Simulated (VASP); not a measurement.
# PtS2 in VASP: notebook

Runs on PtS2. Level: PBE+D3(BJ). Tasks: single point.

Program: VASP 6.6.1. These are calculated values, not measurements. Logs are shortened: lines on timing, memory, paths and dates and some standing lists are left out, and cuts for length are marked.

## (1) The cell of the first run

The cell holds a slab with vacuum, 3 atoms: a = 3.329 Å, b = 3.329 Å, c = 32.000 Å, α = 90.00°, β = 90.00°, γ = 120.00°.

## (2) Single point, PBE+D3(BJ)

File INCAR:

```
PREC = Accurate
ENCUT = 400
EDIFF = 1E-6
ISMEAR = 0
SIGMA = 0.02
LREAL = False
LASPH = True
NELM = 120
ALGO = Normal
ISIF = 2
LWAVE = False
LCHARG = False
LDIPOL = True
IDIPOL = 3
DIPOL = 0.5 0.5 0.500
GGA = PE
IVDW = 12
NBANDS = 18
GGA_COMPAT = False
NELMDL = -8
```

File KPOINTS:

```
regular mesh
0
Gamma
  9 9 1
```

File POSCAR:

```
PtS2
1.0
    3.3290000000      0.0000000000      0.0000000000
   -1.6645000000      2.8829985692      0.0000000000
    0.0000000000      0.0000000000     32.0000000000
Pt S
1 2
Direct
    0.0000000000      0.0000000000      0.5000000000
    0.3333333333      0.6666666667      0.5398125000
    0.6666666667      0.3333333333      0.4601875000
```

Potentials or basis: VASP PAW PBE potentials, release 64 (Pt, S).

Launch:

```
$ cat potpaw_PBE.64/Pt/POTCAR potpaw_PBE.64/S/POTCAR > POTCAR
$ mpirun -np 1 vasp_std > vasp.out
```

OUTCAR:

```text
PREC = Accurate
   ENCUT = 400
   EDIFF = 1E-6
   ISMEAR = 0
   LREAL = False
   LASPH = True
   NELM = 120
   ISIF = 2
   GGA = PE
   IVDW = 12
   NELMDL = -8
 IVDW          = 12

 ion  position               nearest neighbor table
   1  0.000  0.000  0.500-   2 2.31   3 2.31   3 2.31   2 2.31   3 2.31   2 2.31
   2  0.333  0.667  0.540-   1 2.31   1 2.31   1 2.31
   3  0.667  0.333  0.460-   1 2.31   1 2.31   1 2.31

  LATTYP: Found a hexagonal cell.
 ALAT       =     3.3290000000
 C/A-ratio  =     9.6124962451

  Lattice vectors:

 A1 = (   3.3290000000,   0.0000000000,   0.0000000000)
 A2 = (  -1.6645000000,   2.8829985692,   0.0000000000)
 A3 = (   0.0000000000,   0.0000000000,  32.0000000000)

Analysis of symmetry for initial positions (statically):
=====================================================================
 Subroutine PRICEL returns:
 Original cell was already a primitive cell.

 Routine SETGRP: Setting up the symmetry group for a
 hexagonal supercell.

 Subroutine GETGRP returns: Found 12 space group operations
 (whereof 12 operations were pure point group operations)
 out of a pool of 24 trial point group operations.

The static configuration has the point symmetry D_3d.

Analysis of symmetry for dynamics (positions and initial velocities):
=====================================================================
 Subroutine PRICEL returns:
 Original cell was already a primitive cell.

 Routine SETGRP: Setting up the symmetry group for a
 hexagonal supercell.

 Subroutine GETGRP returns: Found 12 space group operations
 (whereof 12 operations were pure point group operations)
 out of a pool of 24 trial point group operations.

The dynamic configuration has the point symmetry D_3d.

 Subroutine INISYM returns: Found 12 space group operations
 (whereof 12 operations are pure point group operations),
 and found     1 'primitive' translations

----------------------------------------------------------------------------------------

                                     Primitive cell

  volume of cell :     307.1201

  direct lattice vectors                    reciprocal lattice vectors
     3.329000000  0.000000000  0.000000000     0.300390508  0.173430540  0.000000000
    -1.664500000  2.882998569  0.000000000     0.000000000  0.346861081  0.000000000
     0.000000000  0.000000000 32.000000000     0.000000000  0.000000000  0.031250000

  length of vectors
     3.329000000  3.329000000 32.000000000     0.346861081  0.346861081  0.031250000

  position of ions in fractional coordinates (direct lattice)
     0.000000000  0.000000000  0.500000000
     0.333333333  0.666666667  0.539812500
     0.666666667  0.333333333  0.460187500

  ion indices of the primitive-cell ions
   primitive index   ion index
                 1           1
                 2           2
                 3           3

----------------------------------------------------------------------------------------

 KPOINTS: regular mesh

Automatic generation of k-mesh.
 Grid dimensions read from file:
 generate k-points for:    9    9    1

 Generating k-lattice:

  Cartesian coordinates                     Fractional coordinates (reciprocal lattice)
     0.033376723  0.019270060  0.000000000     0.111111111  0.000000000  0.000000000
     0.000000000  0.038540120  0.000000000     0.000000000  0.111111111  0.000000000
     0.000000000  0.000000000  0.031250000     0.000000000  0.000000000  1.000000000

  Length of vectors
     0.038540120  0.038540120  0.031250000

  Shift w.r.t. Gamma in fractional coordinates (k-lattice)
     0.000000000  0.000000000  0.000000000

 Subroutine IBZKPT returns following result:
 ===========================================

 Found     12 irreducible k-points:

 Following reciprocal coordinates:
            Coordinates               Weight
  0.000000  0.000000  0.000000      1.000000
  0.111111 -0.000000  0.000000      6.000000
  0.222222  0.000000  0.000000      6.000000
  0.333333 -0.000000  0.000000      6.000000
  0.444444  0.000000  0.000000      6.000000
  0.111111  0.111111  0.000000      6.000000
  0.222222  0.111111  0.000000     12.000000
  0.333333  0.111111  0.000000     12.000000
  0.444444  0.111111  0.000000      6.000000
  0.222222  0.222222  0.000000      6.000000
  0.333333  0.222222  0.000000     12.000000
  0.333333  0.333333  0.000000      2.000000
   k-points           NKPTS =     12   k-points in BZ     NKDIM =     12   number of bands    NBANDS=     18
   number of dos      NEDOS =    301   number of ions     NIONS =      3
   total plane-waves  NPLWV = 120960
   dimension x,y,z NGX =    24 NGY =   24 NGZ =  210
   dimension x,y,z NGXF=    48 NGYF=   48 NGZF=  420
   ions per type =               1   2
   NGX,Y,Z   is equivalent  to a cutoff of  11.99, 11.99, 10.91 a.u.
   NGXF,Y,Z  is equivalent  to a cutoff of  23.97, 23.97, 21.82 a.u.
 SYSTEM =  unknown system
   PREC   = accura    normal or accurate (medium, high low for compatibility)
   ISTART =      0    job   : 0-new  1-cont  2-samecut
   ICHARG =      2    charge: 1-file 2-atom 10-const
   ISPIN  =      1    spin polarized calculation?
   LNONCOLLINEAR =      F non collinear calculations
   LSORBIT =      F    spin-orbit coupling
   LASPH  =      T    aspherical Exc in radial PAW
   ENCUT  =  400.0 eV  29.40 Ry    5.42 a.u.   5.43  5.43 52.18*2*pi/ulx,y,z
   NELM   =    120;   NELMIN=  2; NELMDL= -8     # of ELM steps
   EDIFF  = 0.1E-05   stopping-criterion for ELM
   LREAL  =      F    real-space projection
   EDIFFG = 0.1E-04   stopping-criterion for IOM
   NSW    =      0    number of steps for IOM
   IBRION =     -1    ionic relax: 0-MD 1-quasi-New 2-CG
   NFREE  =      0    steps in history (QN), initial steepest desc. (CG)
   ISIF   =      2    stress and relaxation
   ISYM   =      2    0-nonsym 1-usesym 2-fastsym
   POTIM  = 0.5000    time-step for ionic-motion
   TEBEG  =    0.0;   TEEND  =   0.0 temperature during run
   PSTRESS=    0.0 pullay stress
   NELECT =      22.0000    total number of electrons
   NUPDOWN=      -1.0000    fix difference up-down
   EMIN   =  10.00;   EMAX   =-10.00  energy-range for DOS
   EFERMI =   0.00;   METHOD = LEGACY
   ISMEAR =     0;   SIGMA  =   0.02  broadening in eV -4-tet -1-fermi 0-gaus
   EFERMI_NEDOS =   21; number of points for ismear=-14 and -15
   IALGO  =     38    algorithm
   IMIX   =      4    mixing-type and parameters
     AMIX     =   0.40;   BMIX     =  1.00
     AMIX_MAG =   1.60;   BMIX_MAG =  1.00
  volume/ion in A,a.u.               =     102.37       690.85
  Fermi-wavevector in a.u.,A,eV,Ry     =   0.679902  1.284828  6.289521  0.462267
  Thomas-Fermi vector in A             =   1.758236
   LORBIT       =      0    0 simple, 1 ext, 2 COOP (PROOUT), +10 PAW based schemes
   GGA     = PE    functional components
   LHFCALC =     F    Hartree Fock is set to
   AEXX    =    0.0000 exact exchange contribution
   IVDW    =    12    specifies the selected vdW correction
   LEPSILON=     F    determine dielectric tensor
   LRPA    =     F    only Hartree local field effects (RPA)
 non-spin polarized calculation
 Gauss-broadening in eV      SIGMA  =   0.02
  energy-cutoff  :      400.00
  volume of cell :      307.12
 maximum number of plane-waves:      5697
 NGX is ok and might be reduce to    24
   NGX = 11   NGY = 11   NGZ =105

 dipolmoment           0.000000      0.000000      0.000000 electrons x Angstroem

 number of electron      21.9999994 magnetization

 dipolmoment           0.000000      0.000000     -0.000000 electrons x Angstroem

 Free energy of the ion-electron system (eV)
  ---------------------------------------------------
  ext. energy  EPLUGINS =         0.00000000
  ---------------------------------------------------
  free energy    TOTEN  =       -14.93417579 eV

  energy without entropy =      -14.93417579  energy(sigma->0) =      -14.93417579

 E-fermi :  -3.8692     XC(G=0):  -2.2098

 val. band max:       -3.9832510636   @ k =   0.1111  -0.0000   0.0000
 cond. band min:      -2.1752550129   @ k =   0.2222   0.2222   0.0000
 fundamental gap:      1.8079960506
 Fermi energy:        -3.8691508392

 k-point     1 :       0.0000    0.0000    0.0000
  band No.  band energies     occupation
      1     -19.0015      2.00000
      2     -16.5259      2.00000
      3     -10.3350      2.00000
      4     -10.1932      2.00000
      5     -10.1932      2.00000
      6      -7.4339      2.00000
[... 10 lines left out ...]
     17       2.2622      0.00000
     18       2.5514      0.00000

 k-point     2 :       0.1111   -0.0000    0.0000
  band No.  band energies     occupation
      1     -18.8067      2.00000
      2     -16.5491      2.00000
      3     -10.2509      2.00000
      4     -10.1405      2.00000
      5     -10.0846      2.00000
      6      -7.7100      2.00000
[... 10 lines left out ...]
     17       2.5962      0.00000
     18       3.0027      0.00000

 k-point     3 :       0.2222    0.0000    0.0000
  band No.  band energies     occupation
      1     -18.2649      2.00000
      2     -16.6072      2.00000
      3     -10.2860      2.00000
      4      -9.8505      2.00000
      5      -9.6150      2.00000
      6      -8.5911      2.00000
[... 10 lines left out ...]
     17       3.1621      0.00000
     18       3.3005      0.00000

 k-point     4 :       0.3333   -0.0000    0.0000
  band No.  band energies     occupation
      1     -17.5531      2.00000
      2     -16.6316      2.00000
      3     -10.4934      2.00000
      4      -9.7187      2.00000
      5      -9.4604      2.00000
      6      -8.8464      2.00000
[... 10 lines left out ...]
     17       3.7887      0.00000
     18       4.1949      0.00000

 k-point     5 :       0.4444    0.0000    0.0000
  band No.  band energies     occupation
      1     -17.1391      2.00000
      2     -16.4416      2.00000
      3     -11.2703      2.00000
      4      -9.7250      2.00000
      5      -9.1325      2.00000
      6      -8.4961      2.00000
[... 10 lines left out ...]
     17       4.8874      0.00000
     18       5.6552      0.00000

 k-point     6 :       0.1111    0.1111    0.0000
  band No.  band energies     occupation
      1     -18.4366      2.00000
      2     -16.5911      2.00000
      3     -10.2552      2.00000
      4      -9.9585      2.00000
      5      -9.7851      2.00000
      6      -8.0179      2.00000
[... 10 lines left out ...]
     17       3.0623      0.00000
     18       3.4703      0.00000

 k-point     7 :       0.2222    0.1111    0.0000
  band No.  band energies     occupation
      1     -17.7892      2.00000
      2     -16.6478      2.00000
      3     -10.2191      2.00000
      4      -9.9008      2.00000
      5      -9.2500      2.00000
      6      -8.8284      2.00000
[... 10 lines left out ...]
     17       3.7533      0.00000
     18       3.9515      0.00000

 k-point     8 :       0.3333    0.1111    0.0000
  band No.  band energies     occupation
      1     -17.1679      2.00000
      2     -16.5949      2.00000
      3     -10.7819      2.00000
      4      -9.8935      2.00000
      5      -9.1463      2.00000
      6      -8.5314      2.00000
[... 10 lines left out ...]
     17       4.4973      0.00000
     18       5.0770      0.00000

 k-point     9 :       0.4444    0.1111    0.0000
  band No.  band energies     occupation
      1     -17.0138      2.00000
      2     -16.4083      2.00000
      3     -11.2445      2.00000
      4      -9.8598      2.00000
      5      -8.9401      2.00000
      6      -8.3749      2.00000
[... 10 lines left out ...]
     17       5.2406      0.00000
     18       5.6790      0.00000

 k-point    10 :       0.2222    0.2222    0.0000
  band No.  band energies     occupation
      1     -17.1560      2.00000
      2     -16.6850      2.00000
      3     -10.3300      2.00000
      4     -10.0620      2.00000
      5      -8.9098      2.00000
      6      -8.6134      2.00000
[... 10 lines left out ...]
     17       4.8627      0.00000
     18       4.9361      0.00000

 k-point    11 :       0.3333    0.2222    0.0000
  band No.  band energies     occupation
      1     -16.7995      2.00000
      2     -16.5587      2.00000
      3     -10.7032      2.00000
      4     -10.0319      2.00000
      5      -9.1848      2.00000
      6      -8.1857      2.00000
[... 10 lines left out ...]
     17       5.6766      0.00000
     18       6.1127      0.00000

 k-point    12 :       0.3333    0.3333    0.0000
  band No.  band energies     occupation
      1     -16.5958      2.00000
      2     -16.5958      2.00000
      3     -10.0904      2.00000
      4     -10.0904      2.00000
      5     -10.0564      2.00000
      6      -7.9676      2.00000
[... 10 lines left out ...]
     17       5.6526      0.00000
     18       6.3777      0.00000

------------------------ aborting loop because EDIFF is reached ----------------------------------------

 vacuum level on the upper side and lower side of the slab       (xc-potential included)        -0.007        -0.007

 Edisp (eV)   -0.93594

 E8    (eV) :    -0.4024

  FORCE on cell =-STRESS in cart. coord.  units (eV):
  Direction    XX          YY          ZZ          XY          YZ          ZX
  --------------------------------------------------------------------------------------
  -------------------------------------------------------------------------------------
  Total       7.72050     7.72050     3.70971    -0.00000     0.00000     0.00000
  in kB      40.27611    40.27611    19.35271    -0.00000     0.00000     0.00000
  external pressure =       33.30 kB  Pullay stress =        0.00 kB

 VOLUME and BASIS-vectors are now :
 -----------------------------------------------------------------------------
  energy-cutoff  :      400.00
  volume of cell :      307.12
      direct lattice vectors                 reciprocal lattice vectors
     3.329000000  0.000000000  0.000000000     0.300390508  0.173430540  0.000000000
    -1.664500000  2.882998569  0.000000000     0.000000000  0.346861081  0.000000000
     0.000000000  0.000000000 32.000000000     0.000000000  0.000000000  0.031250000

 POSITION                                       TOTAL-FORCE (eV/Angst)
 -----------------------------------------------------------------------------------
      0.00000      0.00000     16.00000         0.000000      0.000000      0.000000
     -0.00000      1.92200     17.27400        -0.000000      0.000000      1.466691
      1.66450      0.96100     14.72600         0.000000     -0.000000     -1.466691
 -----------------------------------------------------------------------------------
    total drift:                               -0.000000      0.000000     -0.000000

  FREE ENERGIE OF THE ION-ELECTRON SYSTEM (eV)
  ---------------------------------------------------
  free  energy   TOTEN  =       -15.8701197040 eV

  energy  without entropy=      -15.8701197040  energy(sigma->0) =      -15.87011970

 vacuum level on the upper side and lower side of the slab         2.173         2.173
```

It took 78 s on 1 thread of Intel Xeon 8481C, shared host; peak memory 0.35 GiB.

Results:

```
Free energy                : -15.8701 eV
Largest force              : 1.467 eV/Å
Band gap on the k mesh     : 1.81 eV (least direct gap 1.97 eV)
Dispersion energy per atom : -0.312 eV
```

Forces in eV/Å, atoms in the order of the input:
```
Pt   0.000  0.000  0.000
S    0.000  0.000  1.467
S    0.000  0.000 -1.467
```

Caveat: spin-orbit coupling is left out, which moves the levels of the heavy elements.

## (3) Single point, PBE+D3(BJ)

File INCAR:

```
SYSTEM = PtS2
PREC = Accurate
ENCUT = 400
EDIFF = 1E-6
ISMEAR = 0
SIGMA = 0.02
LREAL = .False.
LASPH = .True.
NELM = 120
ALGO = Normal
ISIF = 2
LWAVE = .False.
LCHARG = .False.
LDIPOL = .True.
IDIPOL = 3
DIPOL = 0.5 0.5 0.500
GGA = PE
IVDW = 12
NBANDS = 18
GGA_COMPAT = .False.
NELMDL = -8
```

File KPOINTS:

```
regular mesh
0
Gamma
  9 9 1
  0 0 0
```

File POSCAR:

```
PtS2
1.0
    3.3290000000      0.0000000000      0.0000000000
   -1.6645000000      2.8829985692      0.0000000000
    0.0000000000      0.0000000000     32.0000000000
Pt S
1 2
Direct
    0.0000000000      0.0000000000      0.5000000000
    0.3333333333      0.6666666667      0.5388125000
    0.6666666667      0.3333333333      0.4611875000
```

Potentials or basis: VASP PAW PBE potentials, release 64 (Pt, S).

Launch:

```
$ cat potpaw_PBE.64/Pt/POTCAR potpaw_PBE.64/S/POTCAR > POTCAR
$ mpirun -np 1 vasp_std > vasp.out
```

Run time: 1.9 min. Hardware: 1 thread of Intel Xeon 8481C, shared host; peak memory 0.34 GiB.

The run converged. Its results:

| Property | Result |
| --- | --- |
| Free energy | -15.7584 eV |
| Largest force | 2.032 eV/Å |
| Band gap on the k mesh | 1.94 eV (least direct gap 2.03 eV) |
| Dispersion energy per atom | -0.314 eV |

Forces in eV/Å, atoms in the order of the input:
```
Pt   0.000  0.000  0.000
S    0.000  0.000  2.032
S    0.000  0.000 -2.032
```

Levels at points of the mesh, in eV from the valence-band top:
```tsv
k point	band 8	band 9	band 10	band 11	band 12	band 13	band 14	band 15
(0.00, 0.00, 0.00)	-1.12	-1.06	-0.09	-0.09	3.83	3.83	5.56	5.58
```

Caveat: spin-orbit coupling is left out, which moves the levels of the heavy elements.

## (4) Single point, PBE+D3(BJ)

This run uses another cell than the first one.

File INCAR:

```
  PREC = Accurate
  ENCUT = 400
  EDIFF = 1E-6
  ISMEAR = 0
  SIGMA = 0.02
  LREAL = F
  LASPH = T
  NELM = 120
  ALGO = Normal
  ISIF = 2
  LWAVE = F
  LCHARG = F
  LDIPOL = T
  IDIPOL = 3
  DIPOL = 0.5 0.5 0.500
  GGA = PE
  IVDW = 12
  NBANDS = 18
  GGA_COMPAT = F
  NELMDL = -8
```

File KPOINTS:

```
regular mesh
0
Gamma
  9 9 1
```

File POSCAR:

```
PtS2
1.0
    3.6830000000      0.0000000000      0.0000000000
   -1.8415000000      3.1895715621      0.0000000000
    0.0000000000      0.0000000000     32.0000000000
Pt S
1 2
Direct
    0.0000000000      0.0000000000      0.5000000000
    0.3333333333      0.6666666667      0.5377968750
    0.6666666667      0.3333333333      0.4622031250
```

Launch:

```
$ cat potpaw_PBE.64/Pt/POTCAR potpaw_PBE.64/S/POTCAR > POTCAR
$ mpirun -np 1 vasp_std > vasp.out
```

Wall time 49 s (1 thread of Intel Xeon (Emerald Rapids), shared host); peak memory 0.33 GiB.

Results (log left out):

| Property | Result |
| --- | --- |
| Free energy | -16.1324 eV |
| Largest force | 0.532 eV/Å |
| Band gap on the k mesh | 1.67 eV (least direct gap 1.69 eV) |
| Dispersion energy per atom | -0.255 eV |

Forces in eV/Å, atoms in the order of the input:
```
Pt   0.000  0.000  0.000
S    0.000  0.000 -0.532
S    0.000  0.000  0.532
```

Levels at points of the mesh, in eV from the valence-band top:
```csv
k point,band 9,band 10,band 11,band 12,band 13,band 14
"(0.00, 0.00, 0.00)",-0.48,-0.32,-0.32,2.99,2.99,5.27
```

Caveat: spin-orbit coupling is left out, which moves the levels of the heavy elements.

[end of part 1 of 2]
